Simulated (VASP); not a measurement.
A run of VASP 6.6.1 is set up as follows.

File INCAR:

```
SYSTEM = SiO2
PREC     = Accurate       ! precision mode
ENCUT    = 600            ! plane-wave cutoff, eV
EDIFF    = 1E-6           ! SCF threshold, eV
ISMEAR   = -1             ! smearing method
SIGMA    = 0.01           ! smearing width, eV
LREAL    = .False.        ! projectors in reciprocal space
LASPH    = .True.         ! aspherical terms in the spheres
NELM     = 120            ! most SCF steps
ALGO     = Normal         ! electronic algorithm
ISIF     = 2              ! what is computed and relaxed
LWAVE    = .False.        ! write WAVECAR
LCHARG   = .False.        ! write CHGCAR
GGA      = PE             ! functional
NBANDS   = 63             ! bands
GGA_COMPAT= .False.
```

Contents of KPOINTS:

```
regular mesh
0
Gamma
  2 2 1
  0 0 0
```

POSCAR

```
SiO2
1.0
    5.0208190288     -0.0000000007      0.0000000000
   -2.5104095150      4.3481568264      0.0000000000
    0.0000000000      0.0000000000     11.0185484200
Si O
6 12
Direct
    0.0000000000      0.4764746600      0.1666666667
    0.5235253400      0.5235253400      0.0000000000
    0.4764746600      0.0000000000      0.3333333333
    0.0000000000      0.4764746600      0.6666666667
    0.5235253400      0.5235253400      0.5000000000
    0.4764746600      0.0000000000      0.8333333333
    0.1585800900      0.7441371900      0.2694252500
    0.5855571000      0.8414199100      0.4360919167
    0.2558628100      0.4144429000      0.1027585833
    0.4144429000      0.2558628100      0.3972414167
    0.8414199100      0.5855571000      0.0639080833
    0.7441371900      0.1585800900      0.2305747500
    0.1585800900      0.7441371900      0.7694252500
    0.5855571000      0.8414199100      0.9360919167
    0.2558628100      0.4144429000      0.6027585833
    0.4144429000      0.2558628100      0.8972414167
    0.8414199100      0.5855571000      0.5639080833
    0.7441371900      0.1585800900      0.7305747500
```

Potentials or basis: VASP PAW PBE potentials, release 64 (Si, O).

Run with:

```console
$ cat potpaw_PBE.64/Si/POTCAR potpaw_PBE.64/O/POTCAR > POTCAR
$ mpirun -np 1 vasp_std > vasp.out
```

Task: Predict the band gap on the k mesh.

Result: 5.69 eV.

Task: What does it give for the pressure?

Result: -0.2 GPa.

Forces in eV/Å, atoms in the order of the input:
```
Si   0.007 -0.011  0.000
Si   0.007  0.011  0.000
Si  -0.013  0.000  0.000
Si   0.007 -0.011  0.000
Si   0.007  0.011  0.000
Si  -0.013  0.000  0.000
O    0.009  0.002 -0.008
O   -0.003 -0.009 -0.008
O   -0.007  0.007 -0.008
O    0.009 -0.002  0.008
O   -0.007 -0.007  0.008
O   -0.003  0.009  0.008
O    0.009  0.002 -0.008
O   -0.003 -0.009 -0.008
O   -0.007  0.007 -0.008
O    0.009 -0.002  0.008
O   -0.007 -0.007  0.008
O   -0.003  0.009  0.008
```

Caveat: the k points lie up to 0.72 Å⁻¹ apart; an odd mesh through Γ misses points on the zone boundary, where band edges can lie.

Time and hardware: the PBE single point behind this (18 atoms in its input) took 2.1 min on one MPI rank of Intel Xeon 8259CL. The host was shared with other jobs.
